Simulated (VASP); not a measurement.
# WS2 in VASP: notebook

The runs below take WS2 through single point, relaxation of shape and atoms at fixed volume, with PBEsol+D3(BJ).

All numbers are computed with VASP 6.6.1; they aren't measurements. Logs are shortened: lines on timing, memory, paths and dates and some standing lists are left out, and cuts for length are marked.

## 1. The cell of the first run

The typed cell holds 6 atoms: a = 3.096 Å, b = 3.096 Å, c = 11.561 Å, α = 90.00°, β = 90.00°, γ = 120.00°.

## 2. Single point, PBEsol+D3(BJ) (16.00 Å³/atom)

The input, INCAR:

```
SYSTEM = WS2
  PREC = Accurate
  ENCUT = 520
  EDIFF = 1E-6
  ISMEAR = 0
  SIGMA = 0.02
  LREAL = .False.
  LASPH = .True.
  NELM = 60
  ALGO = Normal
  ISIF = 2
  LWAVE = .False.
  LCHARG = .True.
  GGA = PS
  IVDW = 12
  LELF = .True.
  LVHAR = .True.
  NBANDS = 35
```

The input, KPOINTS:

```
Automatic mesh
0
Gamma
  12 12 4
  0 0 0
```

The input, POSCAR:

```
WS2
1.0
    3.0960857364      0.0000000000      0.0000000000
   -1.5480428682      2.6812889001      0.0000000000
    0.0000000000      0.0000000000     11.5607273756
W S
2 4
Direct
    0.3333333333      0.6666666667      0.7500144500
    0.6666666667      0.3333333333      0.2499855500
    0.3333333333      0.6666666667      0.1137866595
    0.6666666667      0.3333333333      0.6138131928
    0.3333333333      0.6666666667      0.3861868072
    0.6666666667      0.3333333333      0.8862133405
```

Potentials or basis: VASP PAW PBE potentials, release 64 (W_sv, S).

Launch:

```sh
$ cat potpaw_PBE.64/W_sv/POTCAR potpaw_PBE.64/S/POTCAR > POTCAR
$ mpirun -np 1 vasp_std > vasp.out
```

OUTCAR:

```text
SYSTEM = WS2
   PREC = Accurate
   ENCUT = 520
   EDIFF = 1E-6
   ISMEAR = 0
   LREAL = .False.
   LASPH = .True.
   NELM = 60
   ISIF = 2
   GGA = PS
   IVDW = 12
 IVDW          = 12

 ion  position               nearest neighbor table
   1  0.333  0.667  0.750-   6 2.38   6 2.38   6 2.38   4 2.38   4 2.38   4 2.38
   2  0.667  0.333  0.250-   3 2.38   3 2.38   3 2.38   5 2.38   5 2.38   5 2.38
   3  0.333  0.667  0.114-   2 2.38   2 2.38   2 2.38
   4  0.667  0.333  0.614-   1 2.38   1 2.38   1 2.38
   5  0.333  0.667  0.386-   2 2.38   2 2.38   2 2.38
   6  0.667  0.333  0.886-   1 2.38   1 2.38   1 2.38

  LATTYP: Found a hexagonal cell.
 ALAT       =     3.0960857364
 C/A-ratio  =     3.7339816658

  Lattice vectors:

 A1 = (   3.0960857364,   0.0000000000,   0.0000000000)
 A2 = (  -1.5480428682,   2.6812889001,   0.0000000000)
 A3 = (   0.0000000000,   0.0000000000,  11.5607273756)

Analysis of symmetry for initial positions (statically):
=====================================================================
 Subroutine PRICEL returns:
 Original cell was already a primitive cell.

 Routine SETGRP: Setting up the symmetry group for a
 hexagonal supercell.

 Subroutine GETGRP returns: Found 12 space group operations
 (whereof 12 operations were pure point group operations)
 out of a pool of 24 trial point group operations.

The static configuration has the point symmetry D_3d.

Analysis of symmetry for dynamics (positions and initial velocities):
=====================================================================
 Subroutine PRICEL returns:
 Original cell was already a primitive cell.

 Routine SETGRP: Setting up the symmetry group for a
 hexagonal supercell.

 Subroutine GETGRP returns: Found 12 space group operations
 (whereof 12 operations were pure point group operations)
 out of a pool of 24 trial point group operations.

The dynamic configuration has the point symmetry D_3d.

 Subroutine INISYM returns: Found 12 space group operations
 (whereof 12 operations are pure point group operations),
 and found     1 'primitive' translations

----------------------------------------------------------------------------------------

                                     Primitive cell

  volume of cell :      95.9714

  direct lattice vectors                    reciprocal lattice vectors
     3.096085736  0.000000000  0.000000000     0.322988472  0.186477481  0.000000000
    -1.548042868  2.681288900  0.000000000     0.000000000  0.372954962  0.000000000
     0.000000000  0.000000000 11.560727376     0.000000000  0.000000000  0.086499748

  length of vectors
     3.096085736  3.096085736 11.560727376     0.372954962  0.372954962  0.086499748

  position of ions in fractional coordinates (direct lattice)
     0.333333333  0.666666667  0.750014450
     0.666666667  0.333333333  0.249985550
     0.333333333  0.666666667  0.113786660
     0.666666667  0.333333333  0.613813193
     0.333333333  0.666666667  0.386186807
     0.666666667  0.333333333  0.886213340

  ion indices of the primitive-cell ions
   primitive index   ion index
                 1           1
                 2           2
                 3           3
                 4           4
                 5           5
                 6           6

----------------------------------------------------------------------------------------

 KPOINTS: Automatic mesh

Automatic generation of k-mesh.
 Grid dimensions read from file:
 generate k-points for:   12   12    4

 Generating k-lattice:

  Cartesian coordinates                     Fractional coordinates (reciprocal lattice)
     0.026915706  0.015539790  0.000000000     0.083333333 -0.000000000  0.000000000
     0.000000000  0.031079580  0.000000000     0.000000000  0.083333333  0.000000000
     0.000000000  0.000000000  0.021624937     0.000000000  0.000000000  0.250000000

  Length of vectors
     0.031079580  0.031079580  0.021624937

  Shift w.r.t. Gamma in fractional coordinates (k-lattice)
     0.000000000  0.000000000  0.000000000

 Subroutine IBZKPT returns following result:
 ===========================================

 Found     69 irreducible k-points:

 Following reciprocal coordinates:
            Coordinates               Weight
  0.000000  0.000000  0.000000      1.000000
  0.083333  0.000000  0.000000      6.000000
  0.166667  0.000000  0.000000      6.000000
  0.250000 -0.000000  0.000000      6.000000
  0.333333  0.000000  0.000000      6.000000
  0.416667  0.000000  0.000000      6.000000
[... 16 lines left out ...]
  0.166667  0.000000  0.250000      6.000000
  0.000000  0.166667  0.250000      6.000000
 [... further k-points ...]
   k-points           NKPTS =     69   k-points in BZ     NKDIM =     69   number of bands    NBANDS=     35
   number of dos      NEDOS =    301   number of ions     NIONS =      6
   total plane-waves  NPLWV =  51840
   dimension x,y,z NGX =    24 NGY =   24 NGZ =   90
   dimension x,y,z NGXF=    48 NGYF=   48 NGZF=  180
   ions per type =               2   4
   NGX,Y,Z   is equivalent  to a cutoff of  12.89, 12.89, 12.94 a.u.
   NGXF,Y,Z  is equivalent  to a cutoff of  25.77, 25.77, 25.88 a.u.
 SYSTEM =  WS2
   PREC   = accura    normal or accurate (medium, high low for compatibility)
   ISTART =      0    job   : 0-new  1-cont  2-samecut
   ICHARG =      2    charge: 1-file 2-atom 10-const
   ISPIN  =      1    spin polarized calculation?
   LNONCOLLINEAR =      F non collinear calculations
   LSORBIT =      F    spin-orbit coupling
   LASPH  =      T    aspherical Exc in radial PAW
   ENCUT  =  520.0 eV  38.22 Ry    6.18 a.u.   5.76  5.76 21.50*2*pi/ulx,y,z
   NELM   =     60;   NELMIN=  2; NELMDL= -5     # of ELM steps
   EDIFF  = 0.1E-05   stopping-criterion for ELM
   LREAL  =      F    real-space projection
   EDIFFG = 0.1E-04   stopping-criterion for IOM
   NSW    =      0    number of steps for IOM
   IBRION =     -1    ionic relax: 0-MD 1-quasi-New 2-CG
   NFREE  =      0    steps in history (QN), initial steepest desc. (CG)
   ISIF   =      2    stress and relaxation
   ISYM   =      2    0-nonsym 1-usesym 2-fastsym
   POTIM  = 0.5000    time-step for ionic-motion
   TEBEG  =    0.0;   TEEND  =   0.0 temperature during run
   PSTRESS=    0.0 pullay stress
   NELECT =      52.0000    total number of electrons
   NUPDOWN=      -1.0000    fix difference up-down
   EMIN   =  10.00;   EMAX   =-10.00  energy-range for DOS
   EFERMI =   0.00;   METHOD = LEGACY
   ISMEAR =     0;   SIGMA  =   0.02  broadening in eV -4-tet -1-fermi 0-gaus
   EFERMI_NEDOS =   21; number of points for ismear=-14 and -15
   IALGO  =     38    algorithm
   IMIX   =      4    mixing-type and parameters
     AMIX     =   0.40;   BMIX     =  1.00
     AMIX_MAG =   1.60;   BMIX_MAG =  1.00
  volume/ion in A,a.u.               =      16.00       107.94
  Fermi-wavevector in a.u.,A,eV,Ry     =   1.334634  2.522092 24.235332  1.781247
  Thomas-Fermi vector in A             =   2.463400
   LORBIT       =      0    0 simple, 1 ext, 2 COOP (PROOUT), +10 PAW based schemes
   GGA     = PS    functional components
   LHFCALC =     F    Hartree Fock is set to
   AEXX    =    0.0000 exact exchange contribution
   IVDW    =    12    specifies the selected vdW correction
   LEPSILON=     F    determine dielectric tensor
   LRPA    =     F    only Hartree local field effects (RPA)
 non-spin polarized calculation
 Gauss-broadening in eV      SIGMA  =   0.02
  energy-cutoff  :      520.00
  volume of cell :       95.97
 maximum number of plane-waves:      2628
 NGX is ok and might be reduce to    24
   NGX = 11   NGY = 11   NGZ = 43

 number of electron      52.0000006 magnetization

 Free energy of the ion-electron system (eV)
  ---------------------------------------------------
  ext. energy  EPLUGINS =         0.00000000
  ---------------------------------------------------
  free energy    TOTEN  =       -50.34273628 eV

  energy without entropy =      -50.34273628  energy(sigma->0) =      -50.34273628

 E-fermi :   9.0822     XC(G=0): -11.7714

 val. band max:        8.9460796878   @ k =   0.0000   0.0000   0.0000
 cond. band min:       9.4973534980   @ k =   0.1667   0.1667   0.0000
 fundamental gap:      0.5512738103
 Fermi energy:         9.0822445416

 k-point     1 :       0.0000    0.0000    0.0000
  band No.  band energies     occupation
      1     -65.7360      2.00000
      2     -65.7360      2.00000
      3     -30.0611      2.00000
      4     -30.0609      2.00000
      5     -29.8103      2.00000
      6     -29.8103      2.00000
[... 27 lines left out ...]
     34      11.5060      0.00000
     35      13.8270      0.00000

 k-point     2 :       0.0833    0.0000    0.0000
  band No.  band energies     occupation
      1     -65.7343      2.00000
      2     -65.7343      2.00000
      3     -30.0554      2.00000
      4     -30.0553      2.00000
      5     -29.8414      2.00000
      6     -29.8414      2.00000
[... 27 lines left out ...]
     34      11.4441      0.00000
     35      14.4952      0.00000

 k-point     3 :       0.1667    0.0000    0.0000
  band No.  band energies     occupation
      1     -65.7297      2.00000
      2     -65.7297      2.00000
      3     -30.0399      2.00000
      4     -30.0397      2.00000
      5     -29.9256      2.00000
      6     -29.9256      2.00000
[... 27 lines left out ...]
     34      12.0493      0.00000
     35      15.5302      0.00000
[... 723 lines left out ...]
 k-point    23 :       0.1667    0.0000    0.2500
  band No.  band energies     occupation
      1     -65.7297      2.00000
      2     -65.7297      2.00000
      3     -30.0398      2.00000
      4     -30.0397      2.00000
      5     -29.9256      2.00000
      6     -29.9256      2.00000
[... 27 lines left out ...]
     34      12.0257      0.00000
     35      15.5787      0.00000

 k-point    24 :       0.0000    0.1667    0.2500
  band No.  band energies     occupation
      1     -65.7297      2.00000
      2     -65.7297      2.00000
      3     -30.0398      2.00000
      4     -30.0397      2.00000
      5     -29.9256      2.00000
      6     -29.9256      2.00000
[... 27 lines left out ...]
     34      12.0257      0.00000
     35      15.5773      0.00000

 [... further k-points ...]

------------------------ aborting loop because EDIFF is reached ----------------------------------------

 Edisp (eV)   -2.57862

 E8    (eV) :    -1.6741

  FORCE on cell =-STRESS in cart. coord.  units (eV):
  Direction    XX          YY          ZZ          XY          YZ          ZX
  --------------------------------------------------------------------------------------
  -------------------------------------------------------------------------------------
  Total       1.56475     1.56475     1.58835     0.00000     0.00000     0.00000
  in kB      26.12239    26.12239    26.51639     0.00000     0.00000     0.00000
  external pressure =       26.25 kB  Pullay stress =        0.00 kB

 VOLUME and BASIS-vectors are now :
 -----------------------------------------------------------------------------
  energy-cutoff  :      520.00
  volume of cell :       95.97
      direct lattice vectors                 reciprocal lattice vectors
     3.096085736  0.000000000  0.000000000     0.322988472  0.186477481  0.000000000
    -1.548042868  2.681288900  0.000000000     0.000000000  0.372954962  0.000000000
     0.000000000  0.000000000 11.560727376     0.000000000  0.000000000  0.086499748

 POSITION                                       TOTAL-FORCE (eV/Angst)
 -----------------------------------------------------------------------------------
     -0.00000      1.78753      8.67071         0.000000     -0.000000     -0.000721
      1.54804      0.89376      2.89001        -0.000000      0.000000      0.000721
     -0.00000      1.78753      1.31546         0.000000     -0.000000     -0.017124
      1.54804      0.89376      7.09613        -0.000000      0.000000     -0.017257
     -0.00000      1.78753      4.46460         0.000000     -0.000000      0.017257
      1.54804      0.89376     10.24527        -0.000000      0.000000      0.017124
 -----------------------------------------------------------------------------------
    total drift:                               -0.000000      0.000000      0.000000

  FREE ENERGIE OF THE ION-ELECTRON SYSTEM (eV)
  ---------------------------------------------------
  free  energy   TOTEN  =       -52.9213595341 eV

  energy  without entropy=      -52.9213595341  energy(sigma->0) =      -52.92135953
```

Wall time 8.2 min (1 thread of Intel Xeon 8259CL, shared host); peak memory 0.35 GiB.

Results:

```yaml
Free_energy: -52.9214 eV
Pressure: 2.6 GPa
Largest_force: 0.017 eV/Å
Band_gap_on_the_k_mesh: 0.55 eV (least direct gap 1.98 eV)
Dispersion_energy_per_atom: -0.430 eV
```

Forces in eV/Å, atoms in the order of the input:
```
W    0.000  0.000 -0.001
W    0.000  0.000  0.001
S    0.000  0.000 -0.017
S    0.000  0.000 -0.017
S    0.000  0.000  0.017
S    0.000  0.000  0.017
```

Caveat: the PAW data sets were made with another functional, which shifts forces and pressure a little; spin-orbit coupling is left out, which moves the levels of the heavy elements. A k mesh can miss the band edges.

## 3. Relaxation of shape and atoms at fixed volume, PBEsol+D3(BJ) (16.98 Å³/atom)

This run uses another cell than the first one, of 16.98 Å³/atom.

The input, INCAR:

```
PREC = Accurate
ENCUT = 600
EDIFF = 1E-6
ISMEAR = 0
SIGMA = 0.02
LREAL = False
LASPH = True
NELM = 80
ALGO = Normal
ISIF = 4
LWAVE = False
LCHARG = False
GGA = PS
IVDW = 12
IBRION = 2
NSW = 50
EDIFFG = -0.01
```

The input, KPOINTS:

```
Automatic mesh
0
Gamma
  12 12 4
```

The input, POSCAR:

```
WS2
1.0
    3.1454309473      0.0000000000      0.0000000000
   -1.5727154736      2.7240231062      0.0000000000
    0.0000000000      0.0000000000     11.8936812879
W S
2 4
Direct
    0.3333333333      0.6666666667      0.7498630965
    0.6666666667      0.3333333333      0.2501369035
    0.3333333333      0.6666666667      0.1166360657
    0.6666666667      0.3333333333      0.6163640561
    0.3333333333      0.6666666667      0.3836359439
    0.6666666667      0.3333333333      0.8833639343
```

Potentials or basis: VASP PAW PBE potentials, release 64 (W_sv, S).

Launch:

```sh
$ cat potpaw_PBE.64/W_sv/POTCAR potpaw_PBE.64/S/POTCAR > POTCAR
$ mpirun -np 1 vasp_std > vasp.out
```

Wall time 7.2 min (1 thread of AMD EPYC 9R45 (Zen 5), shared host); peak memory 0.38 GiB.

The run converged. Its results:

* Free energy: -52.9313 eV
* Energy gained by relaxing: 5.0 meV/atom
* Ionic steps: 5
* Pressure after relaxing: -1.7 GPa
* Largest force after relaxing: 0.006 eV/Å
* Band gap on the k mesh: 0.81 eV (least direct gap 1.89 eV)
* Dispersion energy per atom: -0.403 eV

Forces in eV/Å, atoms in the order of the input:
```
W    0.000  0.000  0.001
W    0.000  0.000 -0.001
S    0.000  0.000 -0.006
S    0.000  0.000 -0.004
S    0.000  0.000  0.004
S    0.000  0.000  0.006
```

Step by step:
| step | energy change (eV) | largest force (eV/Å) | pressure (GPa) | volume (Å³) |
| --- | --- | --- | --- | --- |
| 1 | 0.0000 | 0.4936 | -5.05 | 101.91 |
| 2 | -0.0202 | 0.0423 | -2.43 | 101.91 |
| 3 | -0.0207 | 0.0368 | -2.79 | 101.91 |
| 4 | -0.0285 | 0.0114 | -2.14 | 101.91 |
| 5 | -0.0300 | 0.0064 | -1.69 | 101.91 |

Final structure:
```xyz
6
Lattice="3.1303 0.0000 0.0000 -1.5652 2.7109 0.0000 0.0000 0.0000 12.0088" Properties=species:S:1:pos:R:3 pbc="T T T"
W     0.0000    1.8073    9.0052
W     1.5652    0.9036    3.0036
S     0.0000    1.8073    1.4330
S     1.5652    0.9036    7.4346
S     0.0000    1.8073    4.5742
S     1.5652    0.9036   10.5758
```

Levels at points of the mesh, in eV from the valence-band top:
```tsv
k point	band 24	band 25	band 26	band 27	band 28	band 29
(0.00, 0.00, 0.00)	-1.44	-1.37	0.00	2.28	2.28	2.30
(0.50, 0.00, 0.00)	-1.87	-1.75	-1.63	2.33	2.39	2.52
(0.00, 0.00, 0.50)	-2.26	-0.32	-0.32	2.27	2.27	2.27
(0.50, 0.00, 0.50)	-1.90	-1.73	-1.73	2.36	2.36	2.77
```

Caveat: the PAW data sets were made with another functional, which shifts forces and pressure a little; spin-orbit coupling is left out, which moves the levels of the heavy elements.

## 4. Single point, PBEsol+D3(BJ) (equal strain along all axes, cell held: +3.0 %, then relaxed in part)

The input, INCAR:

```
ALGO = Normal
EDIFF = 1E-7
ENCUT = 520
GGA = PS
ISIF = 2
ISMEAR = 0
IVDW = 12
LASPH = True
LCHARG = False
LREAL = False
LWAVE = False
NBANDS = 35
NELM = 60
PREC = Accurate
SIGMA = 0.02
```

The input, KPOINTS:

```
k-points
0
Gamma
  12 12 4
```

The input, POSCAR:

```
WS2
1.0
    3.2080291451      0.0000000000      0.0000000000
   -1.6040145725      2.7782347357      0.0000000000
    0.0000000000      0.0000000000     12.1303811317
W S
2 4
Direct
    0.3333333333      0.6666666667      0.7496349684
    0.6666666667      0.3333333333      0.2503650316
    0.3333333333      0.6666666667      0.1230730631
    0.6666666667      0.3333333333      0.6223450918
    0.3333333333      0.6666666667      0.3776549082
    0.6666666667      0.3333333333      0.8769269369
```

Launch:

```sh
$ cat potpaw_PBE.64/W_sv/POTCAR potpaw_PBE.64/S/POTCAR > POTCAR
$ mpirun -np 1 vasp_std > vasp.out
```

Wall time 5.3 min (1 thread of Intel Xeon 8259CL, shared host); peak memory 0.36 GiB.

It converged, with:

```
Free energy                : -52.7430 eV
Pressure                   : -6.6 GPa
Largest force              : 0.021 eV/Å
Band gap on the k mesh     : 0.82 eV (least direct gap 1.58 eV)
Dispersion energy per atom : -0.379 eV
```

Forces in eV/Å, atoms in the order of the input:
```
W    0.000  0.000  0.002
W    0.000  0.000 -0.002
S    0.000  0.000 -0.021
S    0.000  0.000 -0.016
S    0.000  0.000  0.016
S    0.000  0.000  0.021
```

Stress tensor (GPa, compression positive):
```
-8.72  0.00  0.00
 0.00 -8.72  0.00
 0.00  0.00 -2.41
```

Levels at points of the mesh, in eV from the valence-band top:
```csv
k point,band 22,band 23,band 24,band 25,band 26,band 27,band 28,band 29,band 30,band 31
"(0.00, 0.00, 0.00)",-2.53,-2.53,-1.39,-1.16,0.00,2.00,2.00,2.01,2.01,2.14
"(0.50, 0.00, 0.00)",-2.74,-2.31,-2.09,-1.89,-1.64,1.87,1.93,2.28,2.47,2.90
"(0.00, 0.00, 0.50)",-2.56,-2.56,-2.56,-0.28,-0.27,2.00,2.00,2.00,2.00,2.25
"(0.50, 0.00, 0.50)",-2.89,-2.20,-2.20,-1.74,-1.74,1.90,1.90,2.40,2.40,3.21
```

Caveat: the cell differs from its parent crystal (equal strain along all axes, cell held: +3.0 %, then relaxed in part); the cell stands under tension; the PAW data sets were made with another functional, which shifts forces and pressure a little; spin-orbit coupling is left out, which moves the levels of the heavy elements. A k mesh can miss the band edges.

## 5. Overview

| task | cell | cutoff (eV) | gap on the mesh (eV) | pressure (GPa) | largest force (eV/Å) |
| --- | --- | --- | --- | --- | --- |
| single point | a = 3.096, b = 3.096, c = 11.561 Å, angles 90.0, 90.0, 120.0°, 6 atoms, atomic positions A | 520 | 0.55 | 2.6 | 0.02 |
| relaxation of shape and atoms at fixed volume | relaxed from a = 3.145, b = 3.145, c = 11.894 Å, angles 90.0, 90.0, 120.0°, 6 atoms, atomic positions B | 600 | 0.81 | -1.7 | 0.01 |
| single point | a = 3.208, b = 3.208, c = 12.130 Å, angles 90.0, 90.0, 120.0°, 6 atoms, atomic positions C | 520 | 0.82 | -6.6 | 0.02 |

Alike in all rows: level PBEsol+D3(BJ); potentials or basis VASP PAW PBE potentials, release 64 (W_sv, S); no spin polarisation; k mesh 12 × 12 × 4; smearing gaussian 0.02 eV.

Caveats: the PAW data sets were made with another functional, which shifts forces and pressure a little; spin-orbit coupling is left out, which moves the levels of the heavy elements; the cell stands under tension (at least some runs).

Total energies depend on the potentials used, so only differences within one code and one set of settings carry meaning.
